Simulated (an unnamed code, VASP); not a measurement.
TiO2: VASP beside the unnamed code

```
Ti O
1.0
     4.56317    0.00000    0.00000
     0.00000    4.56317    0.00000
     0.00000    0.00000    2.93914
Ti O
2 4
Direct
  0.00000 0.00000 0.00000
  0.50000 0.50000 0.50000
  0.30600 0.30600 0.00000
  0.19400 0.80600 0.50000
  0.69400 0.69400 0.00000
  0.80600 0.19400 0.50000
```

Change from the starting cell: volume scaled by 0.98.

Alike in both runs: task single point; functional PBE; k mesh 7 × 7 × 10; occupations fermi-dirac, width 0.05 eV; no spin polarisation.

```csv
,VASP,unnamed code
version,VASP 6.6.1,unnamed code
potentials or method,"VASP PAW PBE potentials, release 64 (Ti_sv, O), cutoff 520 eV","all-electron LAPW, scalar-relativistic"
```

|  | VASP | unnamed code | unnamed code less VASP |
| --- | --- | --- | --- |
| gap on the k mesh at the Fermi level (eV) | 1.96 | 1.98 | +0.020 |
| pressure (GPa) | 11.4 | 10.7 | -0.70 |
| traceless stress, the component that is largest in VASP (GPa) | 0.65 | 0.39 | -0.258 |
| rms of the force components (eV/Å) | 0.178 | 0.163 | -0.0147 |

Atom by atom the forces differ by 0.015 eV/Å (rms over components). The unnamed code ran all-electron here, and VASP with PAW potentials.

Time and hardware:

|  | VASP | unnamed code |
| --- | --- | --- |
| wall time | not given | 68 s |
| run on | 1 core | 2 threads |
| processor | Intel Xeon 6975P-C (Granite Rapids) | Arm Neoverse V1 |
| launch command | `mpirun -np 1 vasp_std > vasp.out` | `dft run input.yaml --threads 2 --pin off --max-ram 6144MiB --backend cpu --events-out ev --progress --plain --runs-dir out` |

Each time is that of a single run on a host shared with other jobs, which can slow it. A time includes anything else that the run computed. The unnamed code was a development build. These times show the scale of the cost.
